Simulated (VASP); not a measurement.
Crystal: LiBr.

```
Li Br
1.0
     0.00000    2.75065    2.75065
     2.75065    0.00000    2.75065
     2.75065    2.75065    0.00000
Li Br
1 1
Direct
  0.00000 0.00000 0.00000
  0.50000 0.50000 0.50000
```

- Program: VASP 6.6.1
- Task: relaxation of cell and atoms
- Functional: PBEsol
- Potentials or basis: VASP PAW PBE potentials, release 64 (Li_sv, Br)
- Cutoff: 750 eV
- k mesh: 16 × 16 × 16
- Occupations: fermi-dirac, width 0.1 eV
- Spin: no spin polarisation

At the start: pressure -1.3 GPa; volume 20.81 Å³/atom.

Task: How do energy, volume and symmetry change on relaxing?

Result: Over 4 steps the energy falls by 4.4 meV/atom and the volume is 19.79 Å³/atom (-4.9 %); space group Fm-3m (No. 225, to 0.1 Å) before and after.

Step by step:
```tsv
step	energy change (eV)	largest force (eV/Å)	pressure (GPa)	volume (Å³)
1	0.0000	0.0000	-1.31	41.62
2	-0.0065	0.0000	-0.70	40.60
3	-0.0087	0.0000	-0.03	39.63
4	-0.0088	0.0000	0.00	39.58
```

Final structure:
```xyz
2
Lattice="0.0000 2.7048 2.7048 2.7048 0.0000 2.7048 2.7048 2.7048 0.0000" Properties=species:S:1:pos:R:3 pbc="T T T"
Li    5.4097    5.4097    5.4097
Br    2.7048    2.7048    2.7048
```

Caveat: the PAW data sets were made with another functional, which shifts forces and pressure a little.

Run time: a run of the PBEsol cell relaxation behind this (2 atoms in its input) took 4.1 min (wall time) on one MPI rank of Intel Xeon 6975P-C (Granite Rapids). Launch command: `mpirun -np 1 vasp_std > vasp.out`. The host was shared with other jobs.
